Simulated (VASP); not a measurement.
# Si6Sn (Fm-3m) in VASP: further runs, part 2 of 2

VASP 6.6.1.

## Step 4: Relaxation of cell and atoms, PBE

This run uses another cell than the first one, of 17.84 Å³/atom.

The input, INCAR:

```
PREC = Accurate ; ENCUT = 500
EDIFF = 1E-7 ; ISMEAR = 0
SIGMA = 0.2 ; LREAL = F
LASPH = T ; NELM = 120
ALGO = Normal ; ISIF = 3
LWAVE = F ; LCHARG = F
GGA = PE ; IBRION = 2
NSW = 36 ; EDIFFG = -0.08
GGA_COMPAT = F ; NELMIN = 4
```

The input, KPOINTS:

```
regular mesh
0
Gamma
  4 4 4
```

The input, POSCAR:

```
Si6Sn
1.0
    0.0000000000      3.9671317400      3.9671317400
    3.9671317400      0.0000000000      3.9671317400
    3.9671317400      3.9671317400      0.0000000000
Si Sn
6 1
Direct
    0.5000000000      0.5000000000      0.0000000000
    0.5000000000      0.0000000000      0.5000000000
    0.0000000000      0.0000000000      0.5000000000
    0.0000000000      0.5000000000      0.0000000000
    0.0000000000      0.5000000000      0.5000000000
    0.5000000000      0.0000000000      0.0000000000
    0.0000000000      0.0000000000      0.0000000000
```

Potentials or basis: VASP PAW PBE potentials, release 64 (Si, Sn_d).

Run with:

```console
$ cat potpaw_PBE.64/Si/POTCAR potpaw_PBE.64/Sn_d/POTCAR > POTCAR
$ mpirun -np 1 vasp_std > vasp.out
```

OUTCAR:

```text
PREC = Accurate
   ENCUT = 500
   EDIFF = 1E-7
   ISMEAR = 0
   LREAL = F
   LASPH = T
   NELM = 120
   ISIF = 3
   GGA = PE
   IBRION = 2
   NSW = 36
   EDIFFG = -0.08
   NELMIN = 4

 ion  position               nearest neighbor table
   1  0.500  0.500  0.000-   4 2.81   6 2.81   2 2.81   5 2.81   2 2.81   6 2.81   7 2.81   4 2.81
                             5 2.81   7 2.81
   2  0.500  0.000  0.500-   3 2.81   6 2.81   1 2.81   6 2.81   7 2.81   1 2.81   5 2.81   3 2.81
                             5 2.81   7 2.81
   3  0.000  0.000  0.500-   2 2.81   5 2.81   7 2.81   4 2.81   6 2.81   7 2.81   4 2.81   5 2.81
                             2 2.81   6 2.81
   4  0.000  0.500  0.000-   1 2.81   5 2.81   7 2.81   3 2.81   5 2.81   3 2.81   6 2.81   7 2.81
                             1 2.81   6 2.81
   5  0.000  0.500  0.500-   3 2.81   4 2.81   1 2.81   4 2.81   7 2.81   2 2.81   3 2.81   7 2.81
                             1 2.81   2 2.81
   6  0.500  0.000  0.000-   1 2.81   2 2.81   7 2.81   2 2.81   3 2.81   1 2.81   4 2.81   3 2.81
                             4 2.81   7 2.81
   7  0.000  0.000  0.000-   3 2.81   4 2.81   6 2.81   2 2.81   3 2.81   5 2.81   1 2.81   4 2.81
                             5 2.81   1 2.81   2 2.81   6 2.81

  LATTYP: Found a face centered cubic cell.
 ALAT       =     7.9342634800

  Lattice vectors:

 A1 = (   0.0000000000,   3.9671317400,   3.9671317400)
 A2 = (   3.9671317400,   0.0000000000,   3.9671317400)
 A3 = (   3.9671317400,   3.9671317400,   0.0000000000)

Analysis of symmetry for initial positions (statically):
=====================================================================
 Subroutine PRICEL returns:
 Original cell was already a primitive cell.

 Routine SETGRP: Setting up the symmetry group for a
 face centered cubic supercell.

 Subroutine GETGRP returns: Found 48 space group operations
 (whereof 48 operations were pure point group operations)
 out of a pool of 48 trial point group operations.

The static configuration has the point symmetry O_h .

Analysis of symmetry for dynamics (positions and initial velocities):
=====================================================================
 Subroutine PRICEL returns:
 Original cell was already a primitive cell.

 Routine SETGRP: Setting up the symmetry group for a
 face centered cubic supercell.

 Subroutine GETGRP returns: Found 48 space group operations
 (whereof 48 operations were pure point group operations)
 out of a pool of 48 trial point group operations.

The dynamic configuration has the point symmetry O_h .

 Subroutine INISYM returns: Found 48 space group operations
 (whereof 48 operations are pure point group operations),
 and found     1 'primitive' translations

----------------------------------------------------------------------------------------

[... 129 lines left out ...]
 Free energy of the ion-electron system (eV)
  ---------------------------------------------------
  ext. energy  EPLUGINS =         0.00000000
  ---------------------------------------------------
  free energy    TOTEN  =       -31.75891712 eV

  energy without entropy =      -31.71237061  energy(sigma->0) =      -31.73564387

------------------------ aborting loop because EDIFF is reached ----------------------------------------

  FORCE on cell =-STRESS in cart. coord.  units (eV):
  Direction    XX          YY          ZZ          XY          YZ          ZX
  --------------------------------------------------------------------------------------
  -------------------------------------------------------------------------------------
  Total        1.5296004      1.5296004      1.5296004      0.0000000      0.0000000      0.0000000
  in kB       19.6258606     19.6258606     19.6258606      0.0000000      0.0000000      0.0000000
  external PRESSURE =      19.6258606 kB  Pullay stress =       0.0000000 kB

 VOLUME and BASIS-vectors are now :
 -----------------------------------------------------------------------------
  energy-cutoff  :      500.00
  volume of cell :      124.87
      direct lattice vectors                 reciprocal lattice vectors
     0.000000000  3.967131740  3.967131740    -0.126035643  0.126035643  0.126035643
     3.967131740  0.000000000  3.967131740     0.126035643 -0.126035643  0.126035643
     3.967131740  3.967131740  0.000000000     0.126035643  0.126035643 -0.126035643

 POSITION                                       TOTAL-FORCE (eV/Angst)
 -----------------------------------------------------------------------------------
      1.98357      1.98357      3.96713        -0.000000      0.000000     -0.000000
      1.98357      3.96713      1.98357         0.000000      0.000000      0.000000
      1.98357      1.98357      0.00000         0.000000      0.000000      0.000000
      1.98357      0.00000      1.98357         0.000000     -0.000000     -0.000000
      3.96713      1.98357      1.98357         0.000000     -0.000000     -0.000000
      0.00000      1.98357      1.98357        -0.000000     -0.000000      0.000000
      0.00000      0.00000      0.00000        -0.000000     -0.000000      0.000000
 -----------------------------------------------------------------------------------
    total drift:                               -0.000000     -0.000000      0.000000

  FREE ENERGIE OF THE ION-ELECTRON SYSTEM (eV)
  ---------------------------------------------------
  free  energy   TOTEN  =       -31.7589171233 eV

  energy  without entropy=      -31.7123706078  energy(sigma->0) =      -31.73564387

--------------------------------------- Ionic step        2  -------------------------------------------

 number of electron      37.9999991 magnetization

 Free energy of the ion-electron system (eV)
  ---------------------------------------------------
  ext. energy  EPLUGINS =         0.00000000
  ---------------------------------------------------
  free energy    TOTEN  =       -31.77647682 eV

  energy without entropy =      -31.72667564  energy(sigma->0) =      -31.75157623

 E-fermi :   7.9110     XC(G=0): -10.3921

 val. band max:        7.7667501074   @ k =   0.5000   0.5000   0.0000
 cond. band min:       7.9678011416   @ k =  -0.2500   0.2500   0.0000
 fundamental gap:      0.2010510342
 Fermi energy:         7.9110235503

 k-point     1 :       0.0000    0.0000    0.0000
  band No.  band energies     occupation
      1     -13.6815      2.00000
      2     -13.6815      2.00000
      3     -13.6815      2.00000
      4     -13.6542      2.00000
      5     -13.6542      2.00000
      6      -5.0563      2.00000
[... 197 lines left out ...]
     22      10.3857      0.00000
     23      10.5526      0.00000

------------------------ aborting loop because EDIFF is reached ----------------------------------------

  FORCE on cell =-STRESS in cart. coord.  units (eV):
  Direction    XX          YY          ZZ          XY          YZ          ZX
  --------------------------------------------------------------------------------------
  -------------------------------------------------------------------------------------
  Total       -0.3803589     -0.3803589     -0.3803589      0.0000000      0.0000000      0.0000000
  in kB       -4.7291332     -4.7291332     -4.7291332      0.0000000      0.0000000      0.0000000
  external PRESSURE =      -4.7291332 kB  Pullay stress =       0.0000000 kB

 VOLUME and BASIS-vectors are now :
 -----------------------------------------------------------------------------
  energy-cutoff  :      500.00
  volume of cell :      128.86
      direct lattice vectors                 reciprocal lattice vectors
     0.000000000  4.008952100  4.008952100    -0.124720872  0.124720872  0.124720872
     4.008952100  0.000000000  4.008952100     0.124720872 -0.124720872  0.124720872
     4.008952100  4.008952100  0.000000000     0.124720872  0.124720872 -0.124720872

 POSITION                                       TOTAL-FORCE (eV/Angst)
 -----------------------------------------------------------------------------------
      6.01343      6.01343      4.00895         0.000000      0.000000     -0.000000
      2.00448      4.00895      2.00448         0.000000      0.000000      0.000000
      6.01343      2.00448      4.00895         0.000000      0.000000      0.000000
      2.00448      4.00895      6.01343        -0.000000     -0.000000      0.000000
      4.00895      6.01343      6.01343         0.000000      0.000000      0.000000
      4.00895      6.01343      2.00448        -0.000000      0.000000     -0.000000
      4.00895      4.00895      0.00000         0.000000     -0.000000      0.000000
 -----------------------------------------------------------------------------------
    total drift:                               -0.000000     -0.000000      0.000000

  FREE ENERGIE OF THE ION-ELECTRON SYSTEM (eV)
  ---------------------------------------------------
  free  energy   TOTEN  =       -31.7764768167 eV

  energy  without entropy=      -31.7266756413  energy(sigma->0) =      -31.75157623

 reached required accuracy - stopping structural energy minimisation
```

Wall time 31 s (1 thread of Intel Xeon 8481C, shared host); peak memory 0.27 GiB.

Results:

| Item | Value |
| --- | --- |
| Free energy | -31.7765 eV |
| Relaxed volume | 18.41 Å³/atom |
| Relaxed cell | a = 5.670 Å, b = 5.670 Å, c = 5.670 Å, α = 60.00°, β = 60.00°, γ = 60.00° |
| Space group after relaxing (to 0.1 Å) | Fm-3m (No. 225) |
| Energy gained by relaxing | 2.5 meV/atom |
| Ionic steps | 2 |
| Pressure after relaxing | -0.5 GPa |
| Band gap on the k mesh | zero (bands 19 and 20 overlap by 0.26 eV) |

The path:
```tsv
step	energy change (eV)	largest force (eV/Å)	pressure (GPa)	volume (Å³)
1	0.0000	0.0000	1.96	124.87
2	-0.0176	0.0000	-0.47	128.86
```

Final structure:
```
Si Sn
1.0
     0.00000    4.00895    4.00895
     4.00895    0.00000    4.00895
     4.00895    4.00895    0.00000
Si Sn
6 1
Direct
  0.50000 0.50000 0.00000
  0.50000 0.00000 0.50000
  0.00000 0.00000 0.50000
  0.00000 0.50000 0.00000
  0.00000 0.50000 0.50000
  0.50000 0.00000 0.00000
  0.00000 0.00000 0.00000
```

Caveat: the highest band is partly filled, so the run has too few bands; semilocal functionals underestimate gaps, and a narrow one can read as zero; spin-orbit coupling is left out, which moves the levels of the heavy elements.

## Step 5: Single point, PBE

This run uses another cell than the first one, of 18.49 Å³/atom.

The input, INCAR:

```
  ALGO = Normal
  EDIFF = 1E-6
  ENCUT = 500
  GGA = PE
  GGA_COMPAT = False
  ISIF = 2
  ISMEAR = 0
  LASPH = True
  LCHARG = False
  LREAL = False
  LWAVE = False
  NBANDS = 28
  NELM = 120
  PREC = Accurate
  SIGMA = 0.2
```

The input, KPOINTS:

```
k-points
0
Gamma
  4 4 4
```

The input, POSCAR:

```
Si6Sn
1.0
    0.0000000000      4.0147847036      4.0147847036
    4.0147847036      0.0000000000      4.0147847036
    4.0147847036      4.0147847036      0.0000000000
Si Sn
6 1
Direct
    0.5000000000      0.0000000000      0.0000000000
    0.0000000000      0.5000000000      0.5000000000
    0.0000000000      0.5000000000      0.0000000000
    0.5000000000      0.0000000000      0.5000000000
    0.0000000000      0.0000000000      0.5000000000
    0.5000000000      0.5000000000      0.0000000000
    0.5000000000      0.5000000000      0.5000000000
```

Run with:

```console
$ cat potpaw_PBE.64/Si/POTCAR potpaw_PBE.64/Sn_d/POTCAR > POTCAR
$ mpirun -np 1 vasp_std > vasp.out
```

Run time: 43 s. Hardware: 1 thread of Intel Xeon 8481C, shared host; peak memory 0.25 GiB.

It converged, with:

```
Free energy            : -31.7750 eV
Pressure               : -0.8 GPa
Band gap on the k mesh : zero (bands 19 and 20 overlap by 0.25 eV)
```

Levels at points of the mesh, in eV from the Fermi level:
| k point | band 15 | band 16 | band 17 | band 18 | band 19 | band 20 | band 21 | band 22 | band 23 | band 24 |
| --- | --- | --- | --- | --- | --- | --- | --- | --- | --- | --- |
| (0.00, 0.00, 0.00) | -3.94 | -3.94 | -3.27 | -3.27 | -3.27 | 1.74 | 3.06 | 3.06 | 3.06 | 5.15 |
| (0.50, 0.00, 0.00) | -2.47 | -1.85 | -1.48 | -1.48 | -0.58 | 1.87 | 1.87 | 1.88 | 1.88 | 1.90 |
| (0.50, 0.50, 0.00) | -1.45 | -1.45 | -0.61 | -0.44 | -0.37 | -0.13 | 0.23 | 0.33 | 0.33 | 1.36 |

Caveat: semilocal functionals underestimate gaps, and a narrow one can read as zero; spin-orbit coupling is left out, which moves the levels of the heavy elements.

## Step 6: Summary

```tsv
task	cell	gap on the mesh (eV)	pressure (GPa)	relaxed volume (Å³/atom)	largest force (eV/Å)
single point	a = 6.559 Å, angles 60.0°, 7 atoms, atomic positions A	none	0.0	-	0.03
relaxation of cell and atoms	relaxed from a = 5.771 Å, angles 60.0°, 7 atoms, atomic positions B	none	0.2	28.04	0.04
relaxation of cell and atoms	relaxed from a = 5.610 Å, angles 60.0°, 7 atoms, atomic positions C	none	-0.5	18.41	-
single point	a = 5.678 Å, angles 60.0°, 7 atoms, atomic positions C	none	-0.8	-	-
```

Alike in all rows: level PBE; potentials or basis VASP PAW PBE potentials, release 64 (Si, Sn_d); no spin polarisation; k mesh 4 × 4 × 4; cutoff (eV) 500; smearing gaussian 0.2 eV.

Caveats: semilocal functionals underestimate gaps, and a narrow one can read as zero; spin-orbit coupling is left out, which moves the levels of the heavy elements; the volume moved by over 15 % at a fixed basis, so the end points are rough (at least some runs); the relaxation stopped at a loose force limit of 0.08 eV/Å, so its end isn't a converged minimum (at least some runs); the highest band is partly filled, so the run has too few bands (at least some runs).

Absolute energies hang on the potentials; compare differences alone.

The gap in the log of VASP goes by the Fermi energy; the results here count the filled bands.